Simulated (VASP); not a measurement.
NaBI2, 4 atoms in the cell. Symmetry: P-3m1, No. 164, trigonal system. Conventional cell: a = 4.345 Å, b = 4.345 Å, c = 7.136 Å, α = 90.00°, β = 90.00°, γ = 120.00°. Within 4.4 Å of Na (site symmetry -3m) lie 6 I at 3.19 Å and 2 B at 3.57 Å and 6 Na at 4.35 Å. B (site symmetry -3m) has 6 I at 2.97 Å and 2 Na at 3.57 Å within 3.9 Å. Within 4.1 Å of I (site symmetry 3m) lie 3 B at 2.97 Å and 3 Na at 3.19 Å and 3 I at 4.06 Å. 

* Program: VASP 6.6.1
* Task: relaxation of cell and atoms
* Functional: PBE
* Potentials or basis: VASP PAW PBE potentials, release 64 (Na_pv, B, I)
* Cutoff: 600 eV
* k mesh: 6 × 6 × 4
* Occupations: gaussian, width 0.02 eV
* Spin: no spin polarisation
* Dipole correction: no
* Further INCAR settings: ALGO = Normal; EDIFF = 1e-06; IBRION = 2; EDIFFG = -0.01; NSW = 100; ISIF = 3

Potentials or basis: VASP PAW PBE potentials, release 64 (Na_pv, B, I).

Run with:

```bash
$ cat potpaw_PBE.64/Na_pv/POTCAR potpaw_PBE.64/B/POTCAR potpaw_PBE.64/I/POTCAR > POTCAR
$ mpirun -np 1 vasp_std > vasp.out
```

Hardware: 1 thread of Intel(R) Xeon(R) Processor (Emerald Rapids) (shared host).

Problem. Estimate the wall time of this run.

Solution. It took 5 min on 1 thread of Intel(R) Xeon(R) Processor (Emerald Rapids), on a shared host, peak memory 0.31 GiB. Counts: scf iterations 48, k points 24, ion steps 7.
